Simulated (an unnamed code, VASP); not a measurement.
**One calculation of PtAuC6N6, two programs**

```
CELL_PARAMETERS angstrom
0.00000 5.45936 5.45936
5.45936 0.00000 5.45936
5.45936 5.45936 0.00000
ATOMIC_POSITIONS crystal
Pt 0.50000 0.50000 0.50000
C 0.79325 0.20675 0.20675
C 0.20675 0.79325 0.20675
C 0.20675 0.20675 0.79325
C 0.20675 0.79325 0.79325
C 0.79325 0.20675 0.79325
C 0.79325 0.79325 0.20675
Au 0.00000 0.00000 0.00000
N 0.68622 0.31378 0.31378
N 0.31378 0.68622 0.31378
N 0.31378 0.31378 0.68622
N 0.31378 0.68622 0.68622
N 0.68622 0.31378 0.68622
N 0.68622 0.68622 0.31378
```

Alike in both runs: functional PBE; k mesh 4 × 4 × 4; occupations gaussian, width 0.1 eV; no spin polarisation.

The unnamed code relaxed the structure, and its values are those at the end. VASP's run is a single point on that final structure, the one shown.

|  | VASP | unnamed code |
| --- | --- | --- |
| version | VASP 6.6.1 | unnamed code |
| potentials or method | VASP PAW PBE potentials, release 64 (Pt, C, Au, N) | scalar-relativistic, plane waves, PAW |
| plane-wave cutoff (eV) | 520 | 420 |
| valence electrons in the cell | 75 | 91 |

```csv
,VASP,unnamed code,unnamed code less VASP
gap on the k mesh at the Fermi level (eV),none,none,-
pressure (GPa),0.4,0.1,-0.28
rms of the force components (eV/Å),0.204,0.004,-0.2003
```

A gap of «none» marks a metal or a gap that the smearing closes. One of these differences is far larger than is usual between the two programs; its cause wasn't traced. VASP's potentials hold 75 valence electrons a cell and the unnamed code's 91, so a difference there can come from the potentials and not from the codes.

Spin-orbit coupling is off throughout. Noted on VASP's run: the standard files for N, O and F lose accuracy on very short bonds.

Run times:

- unnamed code: 34 s of wall time on 1 thread of an AMD EPYC 9R45 (Zen 5), started by `dft run input.yaml --threads 1 --pin off --max-ram 2560MiB --backend cpu --events-out ev --progress --plain --runs-dir out`.

Each run was timed once on a shared host, so it is rough. The unnamed code's time covers its whole relaxation, of 11 steps. The unnamed code was a development build.
